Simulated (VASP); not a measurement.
A run of VASP 6.6.1:

INCAR

```
SYSTEM = Fe3W
PREC = Accurate ; ENCUT = 600
EDIFF = 1E-6 ; ISMEAR = -1
SIGMA = 0.1 ; LREAL = .FALSE.
LASPH = .TRUE. ; NELM = 200
ALGO = Normal ; ISIF = 2
LWAVE = .FALSE. ; LCHARG = .FALSE.
ISPIN = 2 ; MAGMOM = 4.5 4.5 4.5 0
LORBIT = 11 ; LMAXMIX = 4
GGA = PS ; NBANDS = 31
GGA_COMPAT = .FALSE.
```

KPOINTS

```
regular mesh
0
G
  7 7 7
  0 0 0
```

Contents of POSCAR:

```
Fe3W
1.0
    3.6335820000      0.0000000000      0.0000000000
    0.0000000000      3.6335820000      0.0000000000
    0.0000000000      0.0000000000      3.6335820000
Fe W
3 1
Direct
    0.0000000000      0.5000000000      0.5000000000
    0.5000000000      0.0000000000      0.5000000000
    0.5000000000      0.5000000000      0.0000000000
    0.0000000000      0.0000000000      0.0000000000
```

Potentials or basis: VASP PAW PBE potentials, release 64 (Fe, W_sv).

The run is started by

```bash
$ cat potpaw_PBE.64/Fe/POTCAR potpaw_PBE.64/W_sv/POTCAR > POTCAR
$ mpirun -np 1 vasp_std > vasp.out
```

Hardware: 1 thread of Intel Xeon 8481C, on a shared host.

Estimate the wall time of this run.

It took 2.3 min on 1 thread of Intel Xeon 8481C, with other jobs on the host, peak memory 0.22 GiB. Counts: scf iterations 16, k points 20.
